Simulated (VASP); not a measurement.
Here is a VASP 6.6.1 calculation.

Contents of INCAR:

```
PREC     = Accurate       # precision mode
ENCUT    = 1300           # plane-wave cutoff, eV
EDIFF    = 1E-7           # SCF threshold, eV
ISMEAR   = 0              # smearing method
SIGMA    = 0.2            # smearing width, eV
LREAL    = F              # projectors in reciprocal space
LASPH    = T              # aspherical terms in the spheres
NELM     = 120            # most SCF steps
ALGO     = Normal         # electronic algorithm
ISIF     = 3              # what is computed and relaxed
LWAVE    = F              # write WAVECAR
LCHARG   = F              # write CHGCAR
GGA      = PE             # functional
IBRION   = 2              # ionic algorithm
NSW      = 36             # ionic steps
EDIFFG   = -0.08          # ionic threshold
GGA_COMPAT= F            
NELMIN   = 4
```

The input KPOINTS:

```
Automatic mesh
0
Gamma
  8 8 2
```

File POSCAR:

```
AlC
1.0
    2.6000000000      0.0000000000      0.0000000000
   -1.3000000000      2.2516660500      0.0000000000
    0.0000000000      0.0000000000      9.2000000000
Al C
2 2
Direct
    0.3333333300      0.6666666700      0.3530000000
    0.6666666700      0.3333333300      0.6470000000
    0.3333333300      0.6666666700      0.0000000000
    0.6666666700      0.3333333300      0.0000000000
```

Potentials or basis: VASP PAW PBE potentials, release 64 (Al, C_h).

Command:

```console
$ cat potpaw_PBE.64/Al/POTCAR potpaw_PBE.64/C_h/POTCAR > POTCAR
$ mpirun -np 1 vasp_std > vasp.out
```

Problem. Estimate the relaxed cell.

Solution. a = 2.559 Å, b = 2.559 Å, c = 10.542 Å, α = 90.00°, β = 90.00°, γ = 120.00°.

Problem. Predict the relaxed volume.

Solution. 14.95 Å³/atom.

Final structure:
```
Al C
1.0
     2.55942    0.00000    0.00000
    -1.27971    2.21653    0.00000
     0.00000    0.00000   10.54241
Al C
2 2
Direct
  0.33333 0.66667 0.37851
  0.66667 0.33333 0.62149
  0.33333 0.66667 0.00026
  0.66667 0.33333 0.99974
```

Time and hardware: the PBE cell relaxation behind this (4 atoms in its input) took 4.5 min (wall time) on one MPI rank of AMD EPYC 9R45 (Zen 5). The host was shared with other jobs.
